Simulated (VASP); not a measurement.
Write the native input for VASP 6.6.1 that does the following.

| Property | Result |
| --- | --- |
| Task | relaxation of shape and atoms at fixed volume |
| Functional | PBEsol |
| Potentials or basis | VASP PAW PBE potentials, release 64 (Ac, O, Te) |
| Cutoff | 600 eV |
| k mesh | 6 × 6 × 4 |
| Occupations | gaussian, width 0.05 eV |
| Spin | no spin polarisation |
| Dipole correction | no |
| Further INCAR settings | ALGO = Normal; EDIFF = 1e-07; IBRION = 2; EDIFFG = -0.04; NSW = 60; ISIF = 4 |

The structure of Ac2TeO2 lies in POSCAR:

```
Ac2TeO2
1.0
    4.5762290735      0.0000000000      0.0000000000
   -2.2881145367      3.9631306312      0.0000000000
    0.0000000000      0.0000000000      7.9610618955
Ac O Te
2 2 1
Direct
    0.3333333333      0.6666666667      0.3100385668
    0.6666666667      0.3333333333      0.6899614332
    0.3333333333      0.6666666667      0.6027079361
    0.6666666667      0.3333333333      0.3972920639
    0.0000000000      0.0000000000      0.0000000000
```

One way to write it, as run:

INCAR

```
PREC = Accurate
ENCUT = 600
EDIFF = 1E-7
ISMEAR = 0
SIGMA = 0.05
LREAL = False
LASPH = True
NELM = 100
ALGO = Normal
ISIF = 4
LWAVE = False
LCHARG = False
GGA = PS
IBRION = 2
NSW = 60
EDIFFG = -0.04
```

KPOINTS

```
regular mesh
0
Gamma
  6 6 4
```

Potentials or basis: VASP PAW PBE potentials, release 64 (Ac, O, Te).

Run with:

```bash
$ cat potpaw_PBE.64/Ac/POTCAR potpaw_PBE.64/O/POTCAR potpaw_PBE.64/Te/POTCAR > POTCAR
$ mpirun -np 1 vasp_std > vasp.out
```

It gave:

- Energy gained by relaxing: 7.1 meV/atom
- Ionic steps: 5
- Pressure after relaxing: -9.1 GPa
- Largest force after relaxing: 0.025 eV/Å
- Band gap on the k mesh: 0.72 eV (least direct gap 0.79 eV)

Caveat: the PAW data sets were made with another functional, which shifts forces and pressure a little; spin-orbit coupling is left out, which moves the levels of the heavy elements.

It took 6.1 min on 1 thread of Intel(R) Xeon(R) Platinum 8488C (Sapphire Rapids), with other jobs on the host, peak memory 0.41 GiB.
